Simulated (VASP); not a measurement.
# SiF2 in VASP: a series of runs

The runs below take SiF2 through single point, relaxation of cell and atoms, with PBE.

All numbers are computed with VASP 6.6.1; they aren't measurements. Logs are shortened: lines on timing, memory, paths and dates and some standing lists are left out, and cuts for length are marked.

### 1 The cell of the first run

The structure is monoclinic, space group C2/m (No. 12). The conventional cell has a = 4.762 Å, b = 4.689 Å, c = 3.963 Å, α = 90.00°, β = 91.62°, γ = 90.00°. Si (site symmetry 2/m) has 6 F at 1.98 to 2.38 Å within 2.6 Å. F (site symmetry 2/m) has 4 Si at 2.34 to 2.38 Å and 8 F at 3.05 to 3.14 Å within 3.2 Å. F (site symmetry 2/m) has 2 Si at 1.98 Å within 2.6 Å.

The cell was generated, and may not be a known phase.

### 2 Single point, PBE

Contents of INCAR:

```
  ALGO = Normal
  EDIFF = 1E-6
  ENCUT = 600
  GGA = PE
  GGA_COMPAT = False
  ISIF = 2
  ISMEAR = 0
  LASPH = True
  LCHARG = False
  LREAL = False
  LWAVE = False
  NBANDS = 16
  NELM = 120
  PREC = Accurate
  SIGMA = 0.2
```

Contents of KPOINTS:

```
k-points
0
Gamma
  7 7 4
```

Contents of POSCAR:

```
SiF2
1.0
    2.3637162771     -2.3443035901      0.2869324792
    2.3637162771      2.3443035901      0.2869324792
   -0.5888405183      0.0000000000      3.9190821000
Si F
1 2
Direct
    0.5000000000      0.5000000000      0.0000000000
    0.0000000000      0.0000000000      0.0000000000
    0.5000000000      0.5000000000      0.5000000000
```

Potentials or basis: VASP PAW PBE potentials, release 64 (Si, F).

On the command line:

```bash
$ cat potpaw_PBE.64/Si/POTCAR potpaw_PBE.64/F/POTCAR > POTCAR
$ mpirun -np 1 vasp_std > vasp.out
```

OUTCAR:

```text
EDIFF = 1E-6
   ENCUT = 600
   GGA = PE
   ISIF = 2
   ISMEAR = 0
   LASPH = True
   LREAL = False
   NELM = 120
   PREC = Accurate

 ion  position               nearest neighbor table
   1  0.500  0.500  0.000-   3 1.98   3 1.98   2 2.34   2 2.34   2 2.38   2 2.38
   2  0.000  0.000  0.000-   1 2.34   1 2.34   1 2.38   1 2.38
   3  0.500  0.500  0.500-   1 1.98   1 1.98

  LATTYP: Found a base centered monoclinic cell.
 ALAT       =     4.7621360276
 B/A-ratio  =     0.9845596919
 C/A-ratio  =     0.8322046499
 COS(beta)  =    -0.0283308867

  Lattice vectors:

 A1 = (   2.3637162771,  -2.3443035901,   0.2869324792)
 A2 = (   2.3637162771,   2.3443035901,   0.2869324792)
 A3 = (  -0.5888405183,   0.0000000000,   3.9190821000)

Analysis of symmetry for initial positions (statically):
=====================================================================
 Subroutine PRICEL returns:
 Original cell was already a primitive cell.

 Routine SETGRP: Setting up the symmetry group for a
 base centered monoclinic supercell.

 Subroutine GETGRP returns: Found  4 space group operations
 (whereof  4 operations were pure point group operations)
 out of a pool of  4 trial point group operations.

The static configuration has the point symmetry C_2h.

Analysis of symmetry for dynamics (positions and initial velocities):
=====================================================================
 Subroutine PRICEL returns:
 Original cell was already a primitive cell.

 Routine SETGRP: Setting up the symmetry group for a
 base centered monoclinic supercell.

 Subroutine GETGRP returns: Found  4 space group operations
 (whereof  4 operations were pure point group operations)
 out of a pool of  4 trial point group operations.

The dynamic configuration has the point symmetry C_2h.

 Subroutine INISYM returns: Found  4 space group operations
 (whereof  4 operations are pure point group operations),
 and found     1 'primitive' translations

----------------------------------------------------------------------------------------

                                     Primitive cell

  volume of cell :      44.2255

  direct lattice vectors                    reciprocal lattice vectors
     2.363716277 -2.344303590  0.286932479     0.207742327 -0.213282956  0.031213201
     2.363716277  2.344303590  0.286932479     0.207742327  0.213282956  0.031213201
    -0.588840518  0.000000000  3.919082100    -0.030419378  0.000000000  0.250591290

  length of vectors
     3.341443432  3.341443432  3.963071746     0.299367262  0.299367262  0.252430848

  position of ions in fractional coordinates (direct lattice)
     0.500000000  0.500000000  0.000000000
     0.000000000  0.000000000  0.000000000
     0.500000000  0.500000000  0.500000000

  ion indices of the primitive-cell ions
   primitive index   ion index
                 1           1
                 2           2
                 3           3

----------------------------------------------------------------------------------------

 KPOINTS: k-points

Automatic generation of k-mesh.
 Grid dimensions read from file:
 generate k-points for:    7    7    4

 Generating k-lattice:

  Cartesian coordinates                     Fractional coordinates (reciprocal lattice)
     0.029677475 -0.030468994  0.004459029     0.142857143 -0.000000000  0.000000000
     0.029677475  0.030468994  0.004459029    -0.000000000  0.142857143  0.000000000
    -0.007604845  0.000000000  0.062647822     0.000000000  0.000000000  0.250000000

  Length of vectors
     0.042766752  0.042766752  0.063107712

  Shift w.r.t. Gamma in fractional coordinates (k-lattice)
     0.000000000  0.000000000  0.000000000

 Subroutine IBZKPT returns following result:
 ===========================================

 Found     60 irreducible k-points:

 Following reciprocal coordinates:
            Coordinates               Weight
  0.000000  0.000000  0.000000      1.000000
  0.142857  0.000000  0.000000      4.000000
  0.285714  0.000000 -0.000000      4.000000
  0.428571  0.000000  0.000000      4.000000
  0.142857  0.142857  0.000000      2.000000
  0.285714  0.142857 -0.000000      4.000000
[... 16 lines left out ...]
 -0.142857 -0.000000  0.250000      4.000000
  0.142857  0.142857  0.250000      2.000000
 [... further k-points ...]
   k-points           NKPTS =     60   k-points in BZ     NKDIM =     60   number of bands    NBANDS=     16
   number of dos      NEDOS =    301   number of ions     NIONS =      3
   total plane-waves  NPLWV =  25088
   dimension x,y,z NGX =    28 NGY =   28 NGZ =   32
   dimension x,y,z NGXF=    56 NGYF=   56 NGZF=   64
   ions per type =               1   2
   NGX,Y,Z   is equivalent  to a cutoff of  13.93, 13.93, 13.42 a.u.
   NGXF,Y,Z  is equivalent  to a cutoff of  27.86, 27.86, 26.85 a.u.
 SYSTEM =  unknown system
   PREC   = accura    normal or accurate (medium, high low for compatibility)
   ISTART =      0    job   : 0-new  1-cont  2-samecut
   ICHARG =      2    charge: 1-file 2-atom 10-const
   ISPIN  =      1    spin polarized calculation?
   LNONCOLLINEAR =      F non collinear calculations
   LSORBIT =      F    spin-orbit coupling
   LASPH  =      T    aspherical Exc in radial PAW
   ENCUT  =  600.0 eV  44.10 Ry    6.64 a.u.   6.67  6.67  7.92*2*pi/ulx,y,z
   NELM   =    120;   NELMIN=  2; NELMDL= -5     # of ELM steps
   EDIFF  = 0.1E-05   stopping-criterion for ELM
   LREAL  =      F    real-space projection
   EDIFFG = 0.1E-04   stopping-criterion for IOM
   NSW    =      0    number of steps for IOM
   IBRION =     -1    ionic relax: 0-MD 1-quasi-New 2-CG
   NFREE  =      0    steps in history (QN), initial steepest desc. (CG)
   ISIF   =      2    stress and relaxation
   ISYM   =      2    0-nonsym 1-usesym 2-fastsym
   POTIM  = 0.5000    time-step for ionic-motion
   TEBEG  =    0.0;   TEEND  =   0.0 temperature during run
   PSTRESS=    0.0 pullay stress
   NELECT =      18.0000    total number of electrons
   NUPDOWN=      -1.0000    fix difference up-down
   EMIN   =  10.00;   EMAX   =-10.00  energy-range for DOS
   EFERMI =   0.00;   METHOD = LEGACY
   ISMEAR =     0;   SIGMA  =   0.20  broadening in eV -4-tet -1-fermi 0-gaus
   EFERMI_NEDOS =   21; number of points for ismear=-14 and -15
   IALGO  =     38    algorithm
   IMIX   =      4    mixing-type and parameters
     AMIX     =   0.40;   BMIX     =  1.00
     AMIX_MAG =   1.60;   BMIX_MAG =  1.00
  volume/ion in A,a.u.               =      14.74        99.48
  Fermi-wavevector in a.u.,A,eV,Ry     =   1.213225  2.292662 20.026609  1.471914
  Thomas-Fermi vector in A             =   2.348684
   LORBIT       =      0    0 simple, 1 ext, 2 COOP (PROOUT), +10 PAW based schemes
   GGA     = PE    functional components
   LHFCALC =     F    Hartree Fock is set to
   AEXX    =    0.0000 exact exchange contribution
   IVDW    =     0    specifies the selected vdW correction
   LEPSILON=     F    determine dielectric tensor
   LRPA    =     F    only Hartree local field effects (RPA)
 non-spin polarized calculation
 Gauss-broadening in eV      SIGMA  =   0.20
  energy-cutoff  :      600.00
  volume of cell :       44.23
 maximum number of plane-waves:      1489
   NGX = 13   NGY = 13   NGZ = 15

 number of electron      17.9999993 magnetization

 Free energy of the ion-electron system (eV)
  ---------------------------------------------------
  ext. energy  EPLUGINS =         0.00000000
  ---------------------------------------------------
  free energy    TOTEN  =       -13.90714766 eV

  energy without entropy =      -13.90709079  energy(sigma->0) =      -13.90711923

 E-fermi :   3.3206     XC(G=0):  -9.0084

 val. band max:        2.8871823866   @ k =  -0.4286   0.1429   0.5000
 cond. band min:       3.7675371022   @ k =  -0.4286  -0.0000   0.2500
 fundamental gap:      0.8803547156
 Fermi energy:         3.3205935983

 k-point     1 :       0.0000    0.0000    0.0000
  band No.  band energies     occupation
      1     -21.6113      2.00000
      2     -20.8618      2.00000
      3      -5.2886      2.00000
      4      -3.2139      2.00000
      5      -3.0867      2.00000
      6      -2.8127      2.00000
[... 8 lines left out ...]
     15      15.5638      0.00000
     16      15.6578      0.00000

 k-point     2 :       0.1429    0.0000    0.0000
  band No.  band energies     occupation
      1     -21.5790      2.00000
      2     -20.8672      2.00000
      3      -5.2391      2.00000
      4      -4.0169      2.00000
      5      -3.0656      2.00000
      6      -2.5603      2.00000
[... 8 lines left out ...]
     15      14.7269      0.00000
     16      15.7687      0.00000

 k-point     3 :       0.2857    0.0000   -0.0000
  band No.  band energies     occupation
      1     -21.5012      2.00000
      2     -20.8840      2.00000
      3      -5.1229      2.00000
      4      -4.8851      2.00000
      5      -2.8531      2.00000
      6      -2.7455      2.00000
[... 8 lines left out ...]
     15      13.3587      0.00000
     16      16.1562      0.00000

 k-point     4 :       0.4286    0.0000    0.0000
  band No.  band energies     occupation
      1     -21.4316      2.00000
      2     -20.9041      2.00000
      3      -5.3748      2.00000
      4      -5.0235      2.00000
      5      -2.9258      2.00000
      6      -2.6086      2.00000
[... 8 lines left out ...]
     15      13.4004      0.00000
     16      16.4322      0.00000
[... 324 lines left out ...]
 k-point    22 :      -0.2857   -0.0000    0.2500
  band No.  band energies     occupation
      1     -21.4509      2.00000
      2     -20.9068      2.00000
      3      -6.5304      2.00000
      4      -3.5161      2.00000
      5      -2.8755      2.00000
      6      -2.7743      2.00000
[... 8 lines left out ...]
     15      14.6021      0.00000
     16      16.7207      0.00000

 k-point    23 :      -0.1429   -0.0000    0.2500
  band No.  band energies     occupation
      1     -21.5056      2.00000
      2     -20.9180      2.00000
      3      -6.2885      2.00000
      4      -3.2462      2.00000
      5      -2.9422      2.00000
      6      -2.5570      2.00000
[... 8 lines left out ...]
     15      14.9034      0.00000
     16      16.2641      0.00000

 k-point    24 :       0.1429    0.1429    0.2500
  band No.  band energies     occupation
      1     -21.4779      2.00000
      2     -20.9185      2.00000
      3      -6.3111      2.00000
      4      -3.3661      2.00000
      5      -3.1227      2.00000
      6      -2.5371      2.00000
[... 8 lines left out ...]
     15      14.4518      0.00000
     16      15.9622      0.00000

 [... further k-points ...]

------------------------ aborting loop because EDIFF is reached ----------------------------------------

  FORCE on cell =-STRESS in cart. coord.  units (eV):
  Direction    XX          YY          ZZ          XY          YZ          ZX
  --------------------------------------------------------------------------------------
  -------------------------------------------------------------------------------------
  Total       -0.0694941     -0.0691726     -0.0043892      0.0000000      0.0000000      0.0725783
  in kB       -2.5175918     -2.5059461     -0.1590096      0.0000000      0.0000000      2.6293254
  external PRESSURE =      -1.7275158 kB  Pullay stress =       0.0000000 kB

 VOLUME and BASIS-vectors are now :
 -----------------------------------------------------------------------------
  energy-cutoff  :      600.00
  volume of cell :       44.23
      direct lattice vectors                 reciprocal lattice vectors
     2.363716277 -2.344303590  0.286932479     0.207742327 -0.213282956  0.031213201
     2.363716277  2.344303590  0.286932479     0.207742327  0.213282956  0.031213201
    -0.588840518  0.000000000  3.919082100    -0.030419378  0.000000000  0.250591290

 POSITION                                       TOTAL-FORCE (eV/Angst)
 -----------------------------------------------------------------------------------
      2.36372      0.00000      0.28693         0.000000     -0.000000      0.000000
      0.00000      0.00000      0.00000        -0.000000     -0.000000      0.000000
      2.06930      0.00000      2.24647        -0.000000      0.000000      0.000000
 -----------------------------------------------------------------------------------
    total drift:                                0.000000      0.000000      0.000000

  FREE ENERGIE OF THE ION-ELECTRON SYSTEM (eV)
  ---------------------------------------------------
  free  energy   TOTEN  =       -13.9071476615 eV

  energy  without entropy=      -13.9070907923  energy(sigma->0) =      -13.90711923
```

Wall time 25 s (1 thread of Intel Xeon 8481C, shared host); peak memory 0.18 GiB.

What came out:

* Free energy: -13.9071 eV
* Pressure: -0.2 GPa
* Band gap on the k mesh: 0.88 eV (least direct gap 1.06 eV)

Stress tensor (GPa, compression positive):
```
-0.25  0.00  0.26
 0.00 -0.25  0.00
 0.26  0.00 -0.02
```

Levels at points of the mesh, in eV from the valence-band top:
| k point | band 7 | band 8 | band 9 | band 10 | band 11 | band 12 |
| --- | --- | --- | --- | --- | --- | --- |
| (0.00, 0.00, 0.00) | -4.69 | -4.67 | -4.57 | 5.72 | 5.96 | 6.26 |
| (0.00, 0.00, 0.50) | -4.98 | -4.97 | -2.15 | 3.21 | 5.12 | 5.35 |

A k mesh can miss the band edges.

### 3 Relaxation of cell and atoms, PBE

This run uses another cell than the first one, of 15.32 Å³/atom.

Contents of INCAR:

```
SYSTEM = SiF2
ALGO = Normal
EDIFF = 1E-7
EDIFFG = -0.08
ENCUT = 600
GGA = PE
GGA_COMPAT = .False.
IBRION = 2
ISIF = 3
ISMEAR = 0
LASPH = .True.
LCHARG = .False.
LREAL = .False.
LWAVE = .False.
NELM = 120
NELMIN = 4
NSW = 36
PREC = Accurate
SIGMA = 0.2
```

Contents of KPOINTS:

```
k-points
0
Gamma
  6 6 5
  0 0 0
```

Contents of POSCAR:

```
SiF2
1.0
    3.2529310400      0.0000000000      0.0000000000
    0.0000000000      3.2529310400      0.0000000000
    0.0000000000      0.0000000000      4.3431039000
Si F
1 2
Direct
    0.0000000000      0.0000000000      0.5000000000
    0.0000000000      0.0000000000      0.8797958200
    0.0000000000      0.0000000000      0.1202041800
```

Potentials or basis: VASP PAW PBE potentials, release 64 (Si, F).

On the command line:

```bash
$ cat potpaw_PBE.64/Si/POTCAR potpaw_PBE.64/F/POTCAR > POTCAR
$ mpirun -np 1 vasp_std > vasp.out
```

Run time: 7.4 min. Hardware: 1 thread of Intel Xeon 8481C, shared host; peak memory 0.19 GiB.

The run converged. Its results:

- Free energy: -14.3109 eV
- Relaxed volume: 14.21 Å³/atom
- Relaxed cell: a = 2.731 Å, b = 2.731 Å, c = 5.713 Å, α = 90.00°, β = 90.00°, γ = 90.00°
- Space group after relaxing (to 0.1 Å): P4/mmm (No. 123)
- Pressure after relaxing: 0.2 GPa
- Largest force after relaxing: 0.048 eV/Å
- Band gap on the k mesh: zero (bands 9 and 10 overlap by 1.80 eV)

Forces in eV/Å, atoms in the order of the input:
```
Si   0.000  0.000  0.000
F    0.000  0.000  0.048
F    0.000  0.000 -0.048
```

Stress tensor (GPa, compression positive):
```
0.32 0.00 0.00
0.00 0.32 0.00
0.00 0.00 0.09
```

Final structure:
```
CELL_PARAMETERS angstrom
2.73138 0.00000 0.00000
0.00000 2.73138 0.00000
0.00000 0.00000 5.71321
ATOMIC_POSITIONS crystal
Si 0.00000 0.00000 0.50000
F 0.00000 0.00000 0.21701
F 0.00000 0.00000 0.78299
```

Levels at points of the mesh, in eV from the Fermi level:
| k point | band 7 | band 8 | band 9 | band 10 | band 11 | band 12 |
| --- | --- | --- | --- | --- | --- | --- |
| (0.00, 0.00, 0.00) | -3.63 | -3.63 | -3.61 | 6.85 | 8.21 | 8.47 |
| (0.50, 0.00, 0.00) | -3.66 | -3.47 | -1.06 | -0.68 | 10.11 | 10.72 |
| (0.50, 0.50, 0.00) | -4.99 | -4.99 | 1.01 | 1.01 | 3.77 | 4.67 |

Caveat: the standard files for N, O and F lose accuracy on very short bonds; a cell axis changed by over 15 % at a fixed basis, so the end point is rough; the relaxation stopped at a loose force limit of 0.08 eV/Å, so its end isn't a converged minimum.

The gap in the log of VASP goes by the Fermi energy; the results here count the filled bands.